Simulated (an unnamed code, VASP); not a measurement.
## Two plane-wave programs on Ge3Te2O

```
Ge Te O
1.0
     4.00000    0.00000    0.00000
     0.00000    4.00000    0.00000
     0.00000    0.00000   16.30000
Ge Te O
6 4 2
Direct
  0.00000 0.50000 0.58300
  0.00000 0.50000 0.25000
  0.00000 0.50000 0.92300
  0.50000 0.00000 0.07700
  0.50000 0.00000 0.41700
  0.50000 0.00000 0.75000
  0.00000 0.50000 0.41700
  0.00000 0.50000 0.75000
  0.50000 0.00000 0.58300
  0.50000 0.00000 0.25000
  0.50000 0.50000 0.00000
  0.00000 0.00000 0.00000
```

Alike in both runs: task relaxation of cell and atoms; functional PBE; k mesh 3 × 3 × 1; occupations gaussian, width 0.15 eV; no spin polarisation.

```csv
,VASP,unnamed code
version,VASP 6.6.1,unnamed code
potentials or method,"VASP PAW PBE potentials, release 64 (Ge_d, Te, O), cutoff 600 eV","scalar-relativistic, plane waves, PAW"
valence electrons in the cell,120,160
```

|  | VASP | unnamed code | unnamed code less VASP |
| --- | --- | --- | --- |
| gap on the k mesh at the Fermi level, each at its own relaxed structure (eV) | 0.71 | 0.69 | -0.025 |
| relaxed volume (Å³/atom) | 26.18 | 25.58 | -0.598 |
| relaxed length of the cell vector where the two differ most in proportion (Å) | 18.297 | 17.855 | -0.4418 |

VASP's potentials hold 120 valence electrons a cell and the unnamed code's 160, so a difference there can come from the potentials and not from the codes.

The k mesh is coarse, so the values compare programs but aren't converged. Neither program's run includes spin-orbit coupling. Noted on VASP's run: the volume moved by over 15 %.

Run times:

- unnamed code: 25 s of wall time on 1 thread of an Intel Xeon 6975P-C (Granite Rapids), started by `dft run input.yaml --threads 1 --pin off --max-ram 2560MiB --backend cpu --events-out ev --progress --plain --runs-dir out`.

Each time is that of a single run on a host shared with other jobs, which can slow it. The unnamed code's time covers its whole relaxation, of 7 steps. The unnamed code was a development build.
